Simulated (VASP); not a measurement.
# PtS2 (P4_2/mnm) in VASP: single point with PBE

Aim: the single point of PtS2 with PBE.

All numbers are computed with VASP 6.6.1; they aren't measurements. Logs are shortened: lines on timing, memory, paths and dates and some standing lists are left out, and cuts for length are marked.

**1. The cell of the first run**

Symmetry: P4_2/mnm, No. 136, tetragonal system. The conventional cell has a = 5.423 Å, b = 5.423 Å, c = 3.788 Å, α = 90.00°, β = 90.00°, γ = 90.00°. Pt (site symmetry mmm) has 6 S at 2.37 to 2.39 Å within 3.1 Å. Within 3.1 Å of S (site symmetry m2m) lie 3 Pt at 2.37 to 2.39 Å and 1 S at 2.93 Å.

**2. Single point, PBE, non-collinear spin, zero start, spin-orbit coupling**

INCAR

```
SYSTEM = PtS2
PREC = Accurate
ENCUT = 520
EDIFF = 1E-7
ISMEAR = -1
SIGMA = 0.02
LREAL = .False.
LASPH = .True.
NELM = 150
ALGO = Normal
ISIF = 2
LWAVE = .False.
LCHARG = .True.
MAGMOM = 0 0 0 0 0 0 0 0 0 0 0 0 0 0 0 0 0 0
LORBIT = 11
LSORBIT = .True.
GGA_COMPAT = .False.
LORBMOM = .True.
LMAXMIX = 4
GGA = PE
LVHAR = .True.
NBANDS = 60
```

KPOINTS

```
regular mesh
0
Gamma
  6 6 6
  0 0 0
```

POSCAR

```
PtS2
1.0
    5.4233923774      0.0000000000      0.0000000000
    0.0000000000      5.4233923774      0.0000000000
    0.0000000000      0.0000000000      3.7881554414
Pt S
2 4
Direct
    0.0000000000      0.0000000000      0.0000000000
    0.5000000000      0.5000000000      0.5000000000
    0.3093123642      0.3093123642      0.0000000000
    0.1906876358      0.8093123642      0.5000000000
    0.8093123642      0.1906876358      0.5000000000
    0.6906876358      0.6906876358      0.0000000000
```

Potentials or basis: VASP PAW PBE potentials, release 64 (Pt, S).

Started as:

```console
> cat potpaw_PBE.64/Pt/POTCAR potpaw_PBE.64/S/POTCAR > POTCAR
> mpirun -np 1 vasp_ncl > vasp.out
```

OUTCAR:

```text
SYSTEM = PtS2
   PREC = Accurate
   ENCUT = 520
   EDIFF = 1E-7
   ISMEAR = -1
   LREAL = .False.
   LASPH = .True.
   NELM = 150
   ISIF = 2
   LORBIT = 11
   LSORBIT = .True.
   GGA = PE

 ion  position               nearest neighbor table
   1  0.000  0.000  0.000-   3 2.37   6 2.37   5 2.39   4 2.39   4 2.39   5 2.39
   2  0.500  0.500  0.500-   4 2.37   5 2.37   3 2.39   6 2.39   3 2.39   6 2.39
   3  0.309  0.309  0.000-   1 2.37   2 2.39   2 2.39
   4  0.191  0.809  0.500-   2 2.37   1 2.39   1 2.39
   5  0.809  0.191  0.500-   2 2.37   1 2.39   1 2.39
   6  0.691  0.691  0.000-   1 2.37   2 2.39   2 2.39

  LATTYP: Found a simple tetragonal cell.
 ALAT       =     5.4233923774
 C/A-ratio  =     0.6984844868

  Lattice vectors:

 A1 = (   5.4233923774,   0.0000000000,   0.0000000000)
 A2 = (   0.0000000000,   5.4233923774,   0.0000000000)
 A3 = (   0.0000000000,   0.0000000000,   3.7881554414)

Analysis of symmetry for initial positions (statically):
=====================================================================
 Subroutine PRICEL returns:
 Original cell was already a primitive cell.

 Routine SETGRP: Setting up the symmetry group for a
 simple tetragonal supercell.

 Subroutine GETGRP returns: Found 16 space group operations
 (whereof  8 operations were pure point group operations)
 out of a pool of 16 trial point group operations.

The static configuration has the point symmetry D_2h.
 The point group associated with its full space group is D_4h.

Analysis of symmetry for dynamics (positions and initial velocities):
=====================================================================
 Subroutine PRICEL returns:
 Original cell was already a primitive cell.

 Routine SETGRP: Setting up the symmetry group for a
 simple tetragonal supercell.

 Subroutine GETGRP returns: Found 16 space group operations
 (whereof  8 operations were pure point group operations)
 out of a pool of 16 trial point group operations.

The dynamic configuration has the point symmetry D_2h.
 The point group associated with its full space group is D_4h.

Analysis of structural, dynamic, and magnetic symmetry:
=====================================================================
 Subroutine PRICEL returns:
 Original cell was already a primitive cell.

 Routine SETGRP: Setting up the symmetry group for a
 simple tetragonal supercell.

 Subroutine GETGRP returns: Found 16 space group operations
 (whereof  8 operations were pure point group operations)
 out of a pool of 16 trial point group operations.

The overall configuration has the point symmetry D_2h.
 The point group associated with its full space group is D_4h.

 Subroutine INISYM returns: Found 16 space group operations
 (whereof  8 operations are pure point group operations),
 and found     1 'primitive' translations

----------------------------------------------------------------------------------------

                                     Primitive cell

  volume of cell :     111.4217

  direct lattice vectors                    reciprocal lattice vectors
     5.423392377  0.000000000  0.000000000     0.184386438  0.000000000  0.000000000
     0.000000000  5.423392377  0.000000000     0.000000000  0.184386438  0.000000000
     0.000000000  0.000000000  3.788155441     0.000000000  0.000000000  0.263980720

  length of vectors
     5.423392377  5.423392377  3.788155441     0.184386438  0.184386438  0.263980720

  position of ions in fractional coordinates (direct lattice)
     0.000000000  0.000000000  0.000000000
     0.500000000  0.500000000  0.500000000
     0.309312364  0.309312364  0.000000000
     0.190687636  0.809312364  0.500000000
     0.809312364  0.190687636  0.500000000
     0.690687636  0.690687636  0.000000000

  ion indices of the primitive-cell ions
   primitive index   ion index
                 1           1
                 2           2
                 3           3
                 4           4
                 5           5
                 6           6

[... 1542 lines left out ...]
     56      13.0426      0.00000

 [... further k-points ...]

 [bands above 56 left out]

------------------------ aborting loop because EDIFF is reached ----------------------------------------

  FORCE on cell =-STRESS in cart. coord.  units (eV):
  Direction    XX          YY          ZZ          XY          YZ          ZX
  --------------------------------------------------------------------------------------
  -------------------------------------------------------------------------------------
  Total        1.5018157      1.5018157      1.8258863      0.0000000      0.0000000      0.0000000
  in kB       21.5952070     21.5952070     26.2551476      0.0000000      0.0000000      0.0000000
  external PRESSURE =      23.1485205 kB  Pullay stress =       0.0000000 kB

 VOLUME and BASIS-vectors are now :
 -----------------------------------------------------------------------------
  energy-cutoff  :      520.00
  volume of cell :      111.42
      direct lattice vectors                 reciprocal lattice vectors
     5.423392377  0.000000000  0.000000000     0.184386438  0.000000000  0.000000000
     0.000000000  5.423392377  0.000000000     0.000000000  0.184386438  0.000000000
     0.000000000  0.000000000  3.788155441     0.000000000  0.000000000  0.263980720

 POSITION                                       TOTAL-FORCE (eV/Angst)
 -----------------------------------------------------------------------------------
      0.00000      0.00000      0.00000         0.000000      0.000000      0.000000
      2.71170      2.71170      1.89408         0.000000      0.000000      0.000000
      1.67752      1.67752      0.00000         0.005902      0.005902     -0.000000
      1.03417      4.38922      1.89408        -0.005902      0.005902      0.000000
      4.38922      1.03417      1.89408         0.005902     -0.005902     -0.000000
      3.74587      3.74587      0.00000        -0.005902     -0.005902      0.000000
 -----------------------------------------------------------------------------------
    total drift:                               -0.000000      0.000000     -0.000000

  FREE ENERGIE OF THE ION-ELECTRON SYSTEM (eV)
  ---------------------------------------------------
  free  energy   TOTEN  =       -29.5919983726 eV

  energy  without entropy=      -29.5826079460  energy(sigma->0) =      -29.58730316

 orbital moment (x)

 # of ion     p       d       tot
 ----------------------------------------
  1         0.000   0.000   0.000
  2         0.000   0.000   0.000
  3         0.000   0.000   0.000
  4         0.000   0.000   0.000
  5         0.000   0.000   0.000
  6         0.000   0.000   0.000
 ----------------------------------------
            0.000   0.000   0.000

 orbital moment (y)

 # of ion     p       d       tot
 ----------------------------------------
  1         0.000   0.000   0.000
  2         0.000   0.000   0.000
  3        -0.000   0.000  -0.000
  4         0.000   0.000   0.000
  5         0.000   0.000   0.000
  6        -0.000   0.000  -0.000
 ----------------------------------------
           -0.000   0.000  -0.000

 orbital moment (z)

 # of ion     p       d       tot
 ----------------------------------------
  1         0.000   0.000   0.000
  2         0.000  -0.000  -0.000
  3         0.000   0.000   0.000
  4         0.000   0.000   0.000
  5        -0.000   0.000  -0.000
  6        -0.000   0.000  -0.000
 ----------------------------------------
           -0.000  -0.000  -0.000

 Spin-Orbit-Coupling matrix elements

 Ion:    1  E_soc:     -0.7790580
 l=   1
     0.0000000    -0.0342676    -0.0313145
    -0.0342676     0.0000000    -0.0342676
    -0.0313145    -0.0342676     0.0000000
 l=   2
     0.0000000    -0.0245666     0.0000000    -0.0245666    -0.0721483
    -0.0245666     0.0000000    -0.0538666    -0.0233001    -0.0186822
     0.0000000    -0.0538666     0.0000000    -0.0538666     0.0000000
    -0.0245666    -0.0233001    -0.0538666     0.0000000    -0.0186822
    -0.0721483    -0.0186822     0.0000000    -0.0186822     0.0000000
 l=   3
     0.0000000     0.0000000     0.0000000     0.0000000     0.0000000     0.0000000     0.0000000
     0.0000000     0.0000000     0.0000000     0.0000000     0.0000000     0.0000000     0.0000000
     0.0000000     0.0000000     0.0000000     0.0000000     0.0000000     0.0000000     0.0000000
     0.0000000     0.0000000     0.0000000     0.0000000     0.0000000     0.0000000     0.0000000
[... 89 lines left out ...]
 l=   2
     0.0000000     0.0000000     0.0000000     0.0000000     0.0000000
     0.0000000     0.0000000     0.0000000     0.0000000     0.0000000
     0.0000000     0.0000000     0.0000000     0.0000000     0.0000000
     0.0000000     0.0000000     0.0000000     0.0000000     0.0000000
     0.0000000     0.0000000     0.0000000     0.0000000     0.0000000
 l=   3
     0.0000000     0.0000000     0.0000000     0.0000000     0.0000000     0.0000000     0.0000000
     0.0000000     0.0000000     0.0000000     0.0000000     0.0000000     0.0000000     0.0000000
     0.0000000     0.0000000     0.0000000     0.0000000     0.0000000     0.0000000     0.0000000
     0.0000000     0.0000000     0.0000000     0.0000000     0.0000000     0.0000000     0.0000000
     0.0000000     0.0000000     0.0000000     0.0000000     0.0000000     0.0000000     0.0000000
     0.0000000     0.0000000     0.0000000     0.0000000     0.0000000     0.0000000     0.0000000
     0.0000000     0.0000000     0.0000000     0.0000000     0.0000000     0.0000000     0.0000000

 total charge

# of ion       s       p       d       tot
------------------------------------------
    1        0.662   0.742   7.973   9.377
    2        0.662   0.742   7.973   9.377
    3        1.356   2.277   0.000   3.632
    4        1.356   2.277   0.000   3.632
    5        1.356   2.277   0.000   3.632
    6        1.356   2.277   0.000   3.632
--------------------------------------------------
tot          6.746  10.591  15.946  33.283

 magnetization (x)

# of ion       s       p       d       tot
------------------------------------------
    1        0.000   0.000   0.000   0.000
    2        0.000   0.000   0.000   0.000
    3        0.000   0.000   0.000   0.000
    4        0.000   0.000   0.000   0.000
    5        0.000   0.000   0.000   0.000
    6        0.000   0.000   0.000   0.000
--------------------------------------------------
tot          0.000   0.000   0.000   0.000

 magnetization (y)

# of ion       s       p       d       tot
------------------------------------------
    1        0.000   0.000   0.000   0.000
    2        0.000   0.000   0.000   0.000
    3        0.000   0.000   0.000   0.000
    4        0.000   0.000   0.000   0.000
    5        0.000   0.000   0.000   0.000
    6        0.000   0.000   0.000   0.000
--------------------------------------------------
tot          0.000   0.000   0.000   0.000

 magnetization (z)

# of ion       s       p       d       tot
------------------------------------------
    1       -0.000  -0.000   0.000   0.000
    2       -0.000  -0.000   0.000   0.000
    3        0.000   0.000   0.000   0.000
    4        0.000   0.000   0.000   0.000
    5        0.000   0.000   0.000   0.000
    6        0.000   0.000   0.000   0.000
--------------------------------------------------
tot         -0.000  -0.000   0.000   0.000
```

It took 9.6 min on 1 thread of Oxide Virtual Turin-like, shared host; peak memory 0.57 GiB.

What came out:

| Property | Result |
| --- | --- |
| Free energy | -29.5920 eV |
| Pressure | 2.3 GPa |
| Largest force | 0.008 eV/Å |
| Net moment | 0.00 μB per cell |
| Valence electrons inside the program's atomic spheres | Pt 9.38; S 3.63 |

Forces on the atoms (eV/Å):
```
Pt   0.000  0.000  0.000
Pt   0.000  0.000  0.000
S    0.006  0.006  0.000
S   -0.006  0.006  0.000
S    0.006 -0.006  0.000
S   -0.006 -0.006  0.000
```

Moments on the atoms (μB; x, y, z):
```
Pt  0.00 0.00 0.00
Pt  0.00 0.00 0.00
S   0.00 0.00 0.00
S   0.00 0.00 0.00
S   0.00 0.00 0.00
S   0.00 0.00 0.00
```

Caveat: the structure was generated, so it needn't be the stable form of PtS2.
